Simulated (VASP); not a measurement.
Runs of VASP 6.6.1 on Mg. The structure is that of space group Fd-3m (No. 227), or close to it. The cells are those of the table. This isn't the form of Mg at room conditions, which is hcp.

```tsv
task	cell	k mesh	cutoff (eV)	gap on the mesh (eV)	pressure (GPa)
single point	a = 4.735 Å, angles 60.0°, 2 atoms	12 × 12 × 12	520	none	-0.1
relaxation of cell and atoms	relaxed from a = 4.243 Å, angles 60.0°, 2 atoms	12 × 12 × 12	600	none	0.0
single point	a = 4.655 Å, angles 60.0°, 2 atoms	12 × 12 × 12	520	none	0.6
single point	a = 4.102 Å, angles 60.0°, 2 atoms	15 × 15 × 15	520	none	(a)
```

Alike in all rows: level LDA; potentials or basis VASP PAW LDA potentials, release 64 (Mg); no spin polarisation; smearing fermi-dirac 0.08 eV.

Problem. Estimate the missing entries.

Solution. (a) 12.4.

Caveats: the cell stands under pressure (at least some runs).

A gap of «none» marks levels without a gap at the run's occupations.

Wall-clock times with 2 atoms in the input: LDA single point (3 runs), 20 to 29 s each; LDA cell relaxation, 56 s. They ran on one MPI rank of virtual AMD Turin. Launch command: `mpirun -np 1 vasp_std > vasp.out`. Each time covers all that its run computed. The hosts were shared with other jobs.
